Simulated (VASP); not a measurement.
Crystal: Ce.

```
Ce
1.0
     0.00000    2.26119    2.26119
     2.26119    0.00000    2.26119
     2.26119    2.26119    0.00000
Ce
1
Direct
  0.00000 0.00000 0.00000
```

Base run:

| Item | Value |
| --- | --- |
| Program | VASP 6.6.1 |
| Functional | LDA |
| Potentials or basis | VASP PAW LDA potentials, release 64 (Ce) |
| Cutoff | 500 eV |
| k mesh | 12 × 12 × 12 |
| Occupations | fermi-dirac, width 0.1 eV |
| Spin | collinear spin, ferromagnetic start |
| Starting moments | [1.0] μB |

Its results: band gap on the k mesh zero (filled and empty bands overlap); pressure -0.4 GPa; net moment 0.00 μB per cell.

The run is repeated on the same cell with these changes: occupations from fermi-dirac, width 0.1 eV to methfessel-paxton, width 0.6 eV. What comes out?

Band gap on the k mesh zero (filled and empty bands overlap); pressure -2.0 GPa; net moment 0.00 μB per cell.

Caveats: the magnetic or orbital state may not be the lowest; the moments typed at the start vanished in this run; spin-orbit coupling is left out, which moves the levels of the heavy elements; semilocal functionals describe open f shells poorly, which spoils levels, moments and volumes; so wide a smearing shifts energies and pressures (at least some runs).

Of two timed runs behind this (LDA single point), the shorter needed 35 s of wall time and the longer 38 s, on one MPI rank of Intel Xeon (Emerald Rapids). Launch command: `mpirun -np 1 vasp_std > vasp.out`. The hosts were shared with other jobs.
